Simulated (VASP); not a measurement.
# MgI2 in VASP: single point with PBE+D3(BJ)

Aim: the single point of MgI2 with PBE+D3(BJ).

Everything below comes from runs of VASP 6.6.1. Logs are shortened: lines on timing, memory, paths and dates and some standing lists are left out, and cuts for length are marked.

### 1 The cell of the first run

The cell holds a slab with vacuum, 3 atoms: a = 4.100 Å, b = 4.100 Å, c = 23.250 Å, α = 90.00°, β = 90.00°, γ = 120.00°.

### 2 Single point, PBE+D3(BJ)

File INCAR:

```
  PREC = Accurate
  ENCUT = 520
  EDIFF = 1E-6
  ISMEAR = 0
  SIGMA = 0.04
  LREAL = False
  LASPH = True
  NELM = 120
  ALGO = Normal
  ISIF = 2
  LWAVE = False
  LCHARG = False
  LDIPOL = True
  IDIPOL = 3
  DIPOL = 0.5 0.5 0.393
  GGA = PE
  IVDW = 12
  NBANDS = 15
  GGA_COMPAT = False
  NELMDL = -8
```

File KPOINTS:

```
regular mesh
0
Gamma
  12 12 1
```

File POSCAR:

```
MgI2
1.0
    4.0999468002      0.0000000000      0.0000000000
   -2.0499734001      3.5506580831      0.0000000000
    0.0000000000      0.0000000000     23.2500000000
I Mg
2 1
Direct
    0.3333333333      0.6666666667      0.3199003830
    0.6666666667      0.3333333333      0.4652879927
    0.0000000000      0.0000000000      0.3926281778
```

Potentials or basis: VASP PAW PBE potentials, release 64 (I, Mg).

Launch:

```bash
> cat potpaw_PBE.64/I/POTCAR potpaw_PBE.64/Mg/POTCAR > POTCAR
> mpirun -np 1 vasp_std > vasp.out
```

OUTCAR:

```text
PREC = Accurate
   ENCUT = 520
   EDIFF = 1E-6
   ISMEAR = 0
   LREAL = False
   LASPH = True
   NELM = 120
   ISIF = 2
   GGA = PE
   IVDW = 12
   NELMDL = -8
 IVDW          = 12

 ion  position               nearest neighbor table
   1  0.333  0.667  0.320-   3 2.91   3 2.91   3 2.91
   2  0.667  0.333  0.465-   3 2.91   3 2.91   3 2.91
   3  0.000  0.000  0.393-   2 2.91   2 2.91   2 2.91   1 2.91   1 2.91   1 2.91

  LATTYP: Found a hexagonal cell.
 ALAT       =     4.0999468002
 C/A-ratio  =     5.6708052892

  Lattice vectors:

 A1 = (   4.0999468002,   0.0000000000,   0.0000000000)
 A2 = (  -2.0499734001,   3.5506580831,   0.0000000000)
 A3 = (   0.0000000000,   0.0000000000,  23.2500000000)

Analysis of symmetry for initial positions (statically):
=====================================================================
 Subroutine PRICEL returns:
 Original cell was already a primitive cell.

 Routine SETGRP: Setting up the symmetry group for a
 hexagonal supercell.

 Subroutine GETGRP returns: Found  6 space group operations
 (whereof  6 operations were pure point group operations)
 out of a pool of 24 trial point group operations.

The static configuration has the point symmetry C_3v.

Analysis of symmetry for dynamics (positions and initial velocities):
=====================================================================
 Subroutine PRICEL returns:
 Original cell was already a primitive cell.

 Routine SETGRP: Setting up the symmetry group for a
 hexagonal supercell.

 Subroutine GETGRP returns: Found  6 space group operations
 (whereof  6 operations were pure point group operations)
 out of a pool of 24 trial point group operations.

The dynamic configuration has the point symmetry C_3v.

 Subroutine INISYM returns: Found  6 space group operations
 (whereof  6 operations are pure point group operations),
 and found     1 'primitive' translations

----------------------------------------------------------------------------------------

                                     Primitive cell

  volume of cell :     338.4621

  direct lattice vectors                    reciprocal lattice vectors
     4.099946800  0.000000000  0.000000000     0.243905604  0.140818966  0.000000000
    -2.049973400  3.550658083  0.000000000     0.000000000  0.281637932  0.000000000
     0.000000000  0.000000000 23.250000000     0.000000000  0.000000000  0.043010753

  length of vectors
     4.099946800  4.099946800 23.250000000     0.281637932  0.281637932  0.043010753

  position of ions in fractional coordinates (direct lattice)
     0.333333333  0.666666667  0.319900383
     0.666666667  0.333333333  0.465287993
     0.000000000  0.000000000  0.392628178

  ion indices of the primitive-cell ions
   primitive index   ion index
                 1           1
                 2           2
                 3           3

----------------------------------------------------------------------------------------

 KPOINTS: regular mesh

Automatic generation of k-mesh.
 Grid dimensions read from file:
 generate k-points for:   12   12    1

 Generating k-lattice:

  Cartesian coordinates                     Fractional coordinates (reciprocal lattice)
     0.020325467  0.011734914  0.000000000     0.083333333  0.000000000  0.000000000
     0.000000000  0.023469828  0.000000000     0.000000000  0.083333333  0.000000000
     0.000000000  0.000000000  0.043010753     0.000000000  0.000000000  1.000000000

  Length of vectors
     0.023469828  0.023469828  0.043010753

  Shift w.r.t. Gamma in fractional coordinates (k-lattice)
     0.000000000  0.000000000  0.000000000

 Subroutine IBZKPT returns following result:
 ===========================================

 Found     19 irreducible k-points:

 Following reciprocal coordinates:
            Coordinates               Weight
  0.000000  0.000000  0.000000      1.000000
  0.083333 -0.000000  0.000000      6.000000
  0.166667  0.000000  0.000000      6.000000
  0.250000  0.000000  0.000000      6.000000
  0.333333  0.000000  0.000000      6.000000
  0.416667  0.000000  0.000000      6.000000
[... 11 lines left out ...]
  0.333333  0.250000  0.000000     12.000000
  0.333333  0.333333  0.000000      2.000000
   k-points           NKPTS =     19   k-points in BZ     NKDIM =     19   number of bands    NBANDS=     15
   number of dos      NEDOS =    301   number of ions     NIONS =      3
   total plane-waves  NPLWV = 162000
   dimension x,y,z NGX =    30 NGY =   30 NGZ =  180
   dimension x,y,z NGXF=    60 NGYF=   60 NGZF=  360
   ions per type =               2   1
   NGX,Y,Z   is equivalent  to a cutoff of  12.16, 12.16, 12.87 a.u.
   NGXF,Y,Z  is equivalent  to a cutoff of  24.33, 24.33, 25.74 a.u.
 SYSTEM =  unknown system
   PREC   = accura    normal or accurate (medium, high low for compatibility)
   ISTART =      0    job   : 0-new  1-cont  2-samecut
   ICHARG =      2    charge: 1-file 2-atom 10-const
   ISPIN  =      1    spin polarized calculation?
   LNONCOLLINEAR =      F non collinear calculations
   LSORBIT =      F    spin-orbit coupling
   LASPH  =      T    aspherical Exc in radial PAW
   ENCUT  =  520.0 eV  38.22 Ry    6.18 a.u.   7.62  7.62 43.23*2*pi/ulx,y,z
   NELM   =    120;   NELMIN=  2; NELMDL= -8     # of ELM steps
   EDIFF  = 0.1E-05   stopping-criterion for ELM
   LREAL  =      F    real-space projection
   EDIFFG = 0.1E-04   stopping-criterion for IOM
   NSW    =      0    number of steps for IOM
   IBRION =     -1    ionic relax: 0-MD 1-quasi-New 2-CG
   NFREE  =      0    steps in history (QN), initial steepest desc. (CG)
   ISIF   =      2    stress and relaxation
   ISYM   =      2    0-nonsym 1-usesym 2-fastsym
   POTIM  = 0.5000    time-step for ionic-motion
   TEBEG  =    0.0;   TEEND  =   0.0 temperature during run
   PSTRESS=    0.0 pullay stress
   NELECT =      16.0000    total number of electrons
   NUPDOWN=      -1.0000    fix difference up-down
   EMIN   =  10.00;   EMAX   =-10.00  energy-range for DOS
   EFERMI =   0.00;   METHOD = LEGACY
   ISMEAR =     0;   SIGMA  =   0.04  broadening in eV -4-tet -1-fermi 0-gaus
   EFERMI_NEDOS =   21; number of points for ismear=-14 and -15
   IALGO  =     38    algorithm
   IMIX   =      4    mixing-type and parameters
     AMIX     =   0.40;   BMIX     =  1.00
     AMIX_MAG =   1.60;   BMIX_MAG =  1.00
  volume/ion in A,a.u.               =     112.82       761.35
  Fermi-wavevector in a.u.,A,eV,Ry     =   0.591941  1.118606  4.767396  0.350394
  Thomas-Fermi vector in A             =   1.640563
   LORBIT       =      0    0 simple, 1 ext, 2 COOP (PROOUT), +10 PAW based schemes
   GGA     = PE    functional components
   LHFCALC =     F    Hartree Fock is set to
   AEXX    =    0.0000 exact exchange contribution
   IVDW    =    12    specifies the selected vdW correction
   LEPSILON=     F    determine dielectric tensor
   LRPA    =     F    only Hartree local field effects (RPA)
 non-spin polarized calculation
 Gauss-broadening in eV      SIGMA  =   0.04
  energy-cutoff  :      520.00
  volume of cell :      338.46
 maximum number of plane-waves:      9201
   NGX = 15   NGY = 15   NGZ = 87

 number of electron      15.9999999 magnetization

 dipolmoment           0.000000      0.000000     -0.000323 electrons x Angstroem

 Free energy of the ion-electron system (eV)
  ---------------------------------------------------
  ext. energy  EPLUGINS =         0.00000000
  ---------------------------------------------------
  free energy    TOTEN  =        -7.70936457 eV

  energy without entropy =       -7.70936457  energy(sigma->0) =       -7.70936457

 E-fermi :  -3.4775     XC(G=0):  -2.8793

 val. band max:       -3.6858083725   @ k =   0.0000   0.0000   0.0000
 cond. band min:      -0.0828038104   @ k =   0.5000   0.0000   0.0000
 fundamental gap:      3.6030045621
 Fermi energy:        -3.4775388845

 k-point     1 :       0.0000    0.0000    0.0000
  band No.  band energies     occupation
      1     -15.6968      2.00000
      2     -15.1732      2.00000
      3      -6.8647      2.00000
      4      -4.5220      2.00000
      5      -3.9558      2.00000
      6      -3.9558      2.00000
      7      -3.6858      2.00000
      8      -3.6858      2.00000
      9       0.4121      0.00000
     10       1.2667      0.00000
     11       2.2107      0.00000
     12       2.2521      0.00000
     13       2.8272      0.00000
     14       3.0962      0.00000
     15       3.0962      0.00000

 k-point     2 :       0.0833   -0.0000    0.0000
  band No.  band energies     occupation
      1     -15.6592      2.00000
      2     -15.1485      2.00000
      3      -6.8281      2.00000
      4      -4.5656      2.00000
      5      -4.2116      2.00000
      6      -4.0487      2.00000
      7      -3.9456      2.00000
      8      -3.7056      2.00000
      9       0.6700      0.00000
     10       1.5742      0.00000
     11       2.2483      0.00000
     12       2.2539      0.00000
     13       2.7793      0.00000
     14       3.1298      0.00000
     15       3.2293      0.00000
[... 275 lines left out ...]
      3      -7.0056      2.00000
      4      -6.3769      2.00000
      5      -6.0133      2.00000
      6      -5.5190      2.00000
      7      -4.7082      2.00000
      8      -4.4519      2.00000
      9       0.6739      0.00000
     10       2.4417      0.00000
     11       2.7818      0.00000
     12       3.6269      0.00000
     13       3.9966      0.00000
     14       4.6580      0.00000
     15       4.6916      0.00000

 k-point    19 :       0.3333    0.3333    0.0000
  band No.  band energies     occupation
      1     -14.8419      2.00000
      2     -14.8369      2.00000
      3      -6.9223      2.00000
      4      -6.2439      2.00000
      5      -6.2404      2.00000
      6      -5.7693      2.00000
      7      -4.5794      2.00000
      8      -4.5777      2.00000
      9       0.6807      0.00000
     10       2.6111      0.00000
     11       2.6131      0.00000
     12       4.2636      0.00000
     13       4.4041      0.00000
     14       4.7403      0.00000
     15       4.7441      0.00000

------------------------ aborting loop because EDIFF is reached ----------------------------------------

 vacuum level on the upper side and lower side of the slab       (xc-potential included)        -0.073        -0.069

 Edisp (eV)   -0.71615

 E8    (eV) :    -0.3385

  FORCE on cell =-STRESS in cart. coord.  units (eV):
  Direction    XX          YY          ZZ          XY          YZ          ZX
  --------------------------------------------------------------------------------------
  -------------------------------------------------------------------------------------
  Total       0.27380     0.27380     0.00792     0.00000     0.00000    -0.00000
  in kB       1.29606     1.29606     0.03749     0.00000     0.00000    -0.00000
  external pressure =        0.88 kB  Pullay stress =        0.00 kB

 VOLUME and BASIS-vectors are now :
 -----------------------------------------------------------------------------
  energy-cutoff  :      520.00
  volume of cell :      338.46
      direct lattice vectors                 reciprocal lattice vectors
     4.099946800  0.000000000  0.000000000     0.243905604  0.140818966  0.000000000
    -2.049973400  3.550658083  0.000000000     0.000000000  0.281637932  0.000000000
     0.000000000  0.000000000 23.250000000     0.000000000  0.000000000  0.043010753

 POSITION                                       TOTAL-FORCE (eV/Angst)
 -----------------------------------------------------------------------------------
     -0.00000      2.36711      7.43768         0.000000      0.000000     -0.000811
      2.04997      1.18355     10.81795        -0.000000     -0.000000      0.006493
      0.00000      0.00000      9.12861         0.000000     -0.000000     -0.005682
 -----------------------------------------------------------------------------------
    total drift:                                0.000000      0.000000      0.000109

  FREE ENERGIE OF THE ION-ELECTRON SYSTEM (eV)
  ---------------------------------------------------
  free  energy   TOTEN  =        -8.4255096988 eV

  energy  without entropy=       -8.4255096988  energy(sigma->0) =       -8.42550970

 vacuum level on the upper side and lower side of the slab         2.475         2.479
```

It took 2.6 min on 1 thread of Intel Xeon (Emerald Rapids), shared host; peak memory 0.45 GiB.

What came out:

```
Free energy                : -8.4255 eV
Largest force              : 0.006 eV/Å
Band gap on the k mesh     : 3.60 eV (least direct gap 4.10 eV)
Dispersion energy per atom : -0.239 eV
```

Forces in eV/Å, atoms in the order of the input:
```
I    0.000  0.000 -0.001
I    0.000  0.000  0.006
Mg   0.000  0.000 -0.006
```

Caveat: spin-orbit coupling is left out, which moves the levels of the heavy elements.
